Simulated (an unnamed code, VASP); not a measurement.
**One calculation of MgO, two programs**

```
Mg O
1.0
     0.00000    2.10381    2.10381
     2.10381    0.00000    2.10381
     2.10381    2.10381    0.00000
Mg O
1 1
Cartesian
  0.0000 0.0000 0.0000
  2.1038 2.1038 2.1038
```

Alike in both runs: functional PBE; dispersion D3(BJ); k mesh 10 × 10 × 10; occupations gaussian, width 0.02 eV; no spin polarisation.

The unnamed code relaxed the structure, and its values are those at the end. VASP's run is a single point on that final structure, the one shown.

|  | VASP | unnamed code |
| --- | --- | --- |
| version | VASP 6.6.1 | unnamed code |
| potentials or method | VASP PAW PBE potentials, release 64 (Mg_sv, O) | scalar-relativistic, plane waves, PAW |
| plane-wave cutoff (eV) | 840 | 420 |
| valence electrons in the cell | 16 | 16 |

|  | VASP | unnamed code | unnamed code less VASP |
| --- | --- | --- | --- |
| gap on the k mesh at the Fermi level (eV) | 4.77 | 4.77 | +0.003 |
| least direct gap on the mesh (eV) | 4.77 | 4.77 | +0.003 |
| pressure (GPa) | 0.1 | 0.0 | -0.11 |

Run times:

- unnamed code: 6 s of wall time on 1 thread of an Arm Neoverse V1, started by `dft run input.yaml --threads 1 --pin off --max-ram 2048MiB --backend cpu --events-out ev --progress --plain --runs-dir out`.

Each run was timed once on a host shared with other jobs, which can slow it. The unnamed code's time covers its whole relaxation, of 6 steps. The unnamed code was a development build.
